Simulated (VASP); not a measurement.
Wanted: the native input for a VASP 6.6.1 run.

* Task: single point
* Functional: PBE
* Potentials or basis: VASP PAW PBE potentials, release 64 (Br, Mg)
* Cutoff: 520 eV
* k mesh: 6 × 6 × 1
* Occupations: gaussian, width 0.05 eV
* Spin: no spin polarisation
* Dipole correction: no
* Further INCAR settings: ALGO = Normal; EDIFF = 1e-06; NBANDS = 25; NELMDL = -8

The structure of MgBr2 lies in POSCAR:

```
MgBr2
1.0
    3.8100013907      0.0000000000      0.0000000000
   -1.9050006954      3.2995579928      0.0000000000
    0.0000000000      0.0000000000     24.3900000000
Br Mg
4 2
Direct
    0.6666666667      0.3333333334      0.3075030750
    0.3333333333      0.6666666666      0.4358343583
    0.6666666667      0.3333333334      0.5641656417
    0.3333333333      0.6666666666      0.6924969250
    0.0000000000      0.0000000000      0.3716687167
    0.0000000000      0.0000000000      0.6283312833
```

One way to write it, as run:

INCAR

```
SYSTEM = MgBr2
PREC = Accurate
ENCUT = 520
EDIFF = 1E-6
ISMEAR = 0
SIGMA = 0.05
LREAL = .False.
LASPH = .True.
NELM = 120
ALGO = Normal
ISIF = 2
LWAVE = .False.
LCHARG = .False.
GGA = PE
NBANDS = 25
GGA_COMPAT = .False.
NELMDL = -8
```

KPOINTS

```
regular mesh
0
Gamma
  6 6 1
  0 0 0
```

Potentials or basis: VASP PAW PBE potentials, release 64 (Br, Mg).

Launch:

```sh
$ cat potpaw_PBE.64/Br/POTCAR potpaw_PBE.64/Mg/POTCAR > POTCAR
$ mpirun -np 1 vasp_std > vasp.out
```

Results of the run:

```
Largest force          : 0.361 eV/Å
Band gap on the k mesh : 4.52 eV
```

Caveat: there is no dipole correction, which matters where the two faces differ.

Wall time 110 s on 1 thread of Intel Xeon 8481C, on a shared host, peak memory 0.38 GiB.
